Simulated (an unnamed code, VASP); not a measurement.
**YFeS2 in VASP and in the unnamed code**

```
S Y Fe
1.0
     0.00000    0.00000    5.00607
     6.45143    0.00000    0.00000
     3.22572    5.36316   -2.50304
S Y Fe
4 2 2
Direct
  0.86055 0.10361 0.21063
  0.64992 0.89639 0.78937
  0.13945 0.31424 0.78937
  0.35008 0.68576 0.21063
  0.27967 0.72033 0.55934
  0.72033 0.27967 0.44066
  0.00000 0.00000 0.00000
  0.50000 0.00000 0.00000
```

Alike in both runs: functional PBEsol; k mesh 4 × 4 × 4; occupations fermi-dirac, width 0.012 eV; no spin polarisation.

The unnamed code relaxed the structure, and its values are those at the end. VASP's run is a single point on that final structure, the one shown.

|  | VASP | unnamed code |
| --- | --- | --- |
| version | VASP 6.6.1 | unnamed code |
| potentials or method | VASP PAW PBE potentials, release 64 (S, Y_sv, Fe_sv) | PAW plane waves |
| plane-wave cutoff (eV) | 690 | 420 |
| valence electrons in the cell | 78 | 78 |

```csv
,VASP,unnamed code,unnamed code less VASP
gap on the k mesh at the Fermi level (eV),none,none,-
pressure (GPa),-0.2,0.0,+0.20
rms of the force components (eV/Å),0.010,0.001,-0.0093
```

VASP's potentials were made for PBE, not for PBEsol. A gap of «none» marks a metal or a gap that the smearing closes. The unnamed code's warnings: stress scf threshold loose, structure snapped to symmetry.
